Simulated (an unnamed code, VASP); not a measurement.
## Two plane-wave programs on BN

Contents of INCAR:

```
SYSTEM = BN
PREC = Accurate
ENCUT = 520
EDIFF = 1E-6
ISMEAR = 0
SIGMA = 0.02
LREAL = .False.
LASPH = .True.
NELM = 120
ALGO = Normal
ISIF = 2
LWAVE = .False.
LCHARG = .False.
LDIPOL = .True.
IDIPOL = 3
DIPOL = 0.5 0.5 0.500
GGA = CA
NBANDS = 11
GGA_COMPAT = .False.
NELMDL = -8
```

The input KPOINTS:

```
regular mesh
0
Gamma
  12 12 1
  0 0 0
```

File POSCAR:

```
BN
1.0
    2.3490000000      0.0000000000      0.0000000000
   -1.1745000000      2.0342936735      0.0000000000
    0.0000000000      0.0000000000     28.0000000000
B N
1 1
Direct
    0.3333333333      0.6666666667      0.5127500000
    0.6666666667      0.3333333333      0.4872500000
```

Input for the unnamed code:

```yaml
crystal:
  lattice:
    - [2.349, 0.0, 0.0]
    - [-1.1745, 2.0342936735, 0.0]
    - [0.0, 0.0, 28.0]
  atoms:
    - { symbol: B, position: [0.3333333333, 0.6666666667, 0.51275] }
    - { symbol: "N", position: [0.6666666667, 0.3333333333, 0.48725] }
  periodic: [true, true, false]
basis:
  ecutwfc: 420
kpoints:
  mp_grid: { grid: [12, 12, 1] }
hamiltonian:
  xc: lda
scf:
  occupations: { method: gaussian, width: 0.02 }
output:
  forces: true
  stress: true
  eigenvalues: true
  write_density: true
  write_potential: true
  elf: true
  volumetric_format: npy
```

Alike in both runs: task single point; functional LDA; k mesh 12 × 12 × 1; occupations gaussian, width 0.02 eV; no spin polarisation.

```csv
,VASP,unnamed code
version,VASP 6.6.1,unnamed code
potentials or method,"VASP PAW LDA potentials, release 64 (B, N), cutoff 520 eV","scalar-relativistic, plane waves, PAW"
valence electrons in the cell,8,8
```

|  | VASP | unnamed code | unnamed code less VASP |
| --- | --- | --- | --- |
| gap on the k mesh at the Fermi level (eV) | none | none | - |
| rms of the force components (eV/Å) | 5.037 | 5.060 | +0.0230 |

LDA's correlation is that of Perdew and Zunger in VASP and of Perdew and Wang (1992) in the unnamed code. Atom by atom the forces differ by 0.023 eV/Å (rms over components). A gap of «none» marks a metal or a gap that the smearing closes. The unnamed code's warnings: xc potential rough in thin density.

Run times:

- unnamed code: 2.6 s of wall time on 1 thread of an Intel Xeon 6975P-C (Granite Rapids), started by `dft run input.yaml --threads 1 --pin off --max-ram 3072MiB --backend cpu --events-out ev --progress --plain --runs-dir out`.

Each run was timed once on a host shared with other jobs, which can slow it. A run may also have computed things that aren't shown. The unnamed code was a development build. These times show the scale of the cost.
